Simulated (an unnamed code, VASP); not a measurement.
Given: the input of a run of VASP 6.6.1 on Au.

The input POSCAR:

```
Au
1.0
    0.0000000000      2.0749120936      2.0749120936
    2.0749120936      0.0000000000      2.0749120936
    2.0749120936      2.0749120936      0.0000000000
Au
1
Direct
    0.0000000000      0.0000000000      0.0000000000
```

File INCAR.step1:

```
SYSTEM = Au
  PREC = Accurate
  ENCUT = 520
  EDIFF = 1E-5
  ISMEAR = -1
  SIGMA = 0.05
  LREAL = .FALSE.
  LASPH = .TRUE.
  NELM = 80
  ALGO = Normal
  ISIF = 2
  LWAVE = .TRUE.
  LCHARG = .FALSE.
  GGA = PE
  NBANDS = 12
```

File INCAR.step2:

```
SYSTEM = Au
  PREC = Accurate
  ENCUT = 520
  EDIFF = 1E-6
  ISMEAR = -1
  SIGMA = 0.05
  LREAL = .FALSE.
  LASPH = .TRUE.
  NELM = 80
  ALGO = Normal
  ISIF = 2
  LWAVE = .FALSE.
  LCHARG = .FALSE.
  METAGGA = R2SCAN
  LHFCALC = .TRUE.
  AEXX = 0.25
  LMIXTAU = .TRUE.
  PRECFOCK = Normal
  ISTART = 1
  NBANDS = 12
```

File KPOINTS:

```
regular mesh
0
G
  6 6 6
  0 0 0
```

Potentials or basis: VASP PAW PBE potentials, release 64 (Au).

Launch:

```sh
$ cat potpaw_PBE.64/Au/POTCAR > POTCAR
$ cp INCAR.step1 INCAR
$ mpirun -np 1 vasp_std > vasp.out
$ cp INCAR.step2 INCAR
$ mpirun -np 1 vasp_std > vasp.out
```

Translate it to the unnamed code. Potentials there: unnamed-code PAW.

As run (the cutoff follows the program's own potentials):

File input.yaml:

```yaml
crystal:
  lattice:
    - [0.0, 2.0749120936, 2.0749120936]
    - [2.0749120936, 0.0, 2.0749120936]
    - [2.0749120936, 2.0749120936, 0.0]
  atoms:
    - { symbol: Au, position: [0.0, 0.0, 0.0] }
hamiltonian:
  xc: r2scan0
  pseudopotentials: { kind: paw }
kpoints:
  mp_grid: { grid: [6, 6, 6] }
scf:
  occupations: { method: fermi_dirac, width: 0.05 }
output:
  forces: true
  stress: true
  eigenvalues: true
```

Potentials or basis: unnamed-code PAW.

Run with:

```sh
$ dft run input.yaml --threads 2 --pin off --max-ram 5632MiB --backend cpu --events-out ev --progress --plain --runs-dir out
```

Both were run:

|  | VASP | unnamed code | unnamed code less VASP |
| --- | --- | --- | --- |
| gap on the k mesh at the Fermi level (eV) | none | none | - |
| pressure (GPa) | -2.6 | -2.6 | -0.02 |

VASP's potentials were made for PBE, not for r2SCAN0. A gap of «none» marks a metal or a gap that the smearing closes. VASP's potentials hold 11 valence electrons a cell and the unnamed code's 19, so a difference there can come from the potentials and not from the codes.

The k mesh is coarse, so the values compare programs but aren't converged. Neither program's run includes spin-orbit coupling.

Cost of the runs:

- unnamed code: 8.2 s of wall time on 2 threads of an Arm Neoverse V1, started by `dft run input.yaml --threads 2 --pin off --max-ram 5632MiB --backend cpu --events-out ev --progress --plain --runs-dir out`.

Each run was timed once on a shared host, so it is rough. A time includes anything else that the run computed. The unnamed code was a development build. These times show the scale of the cost.
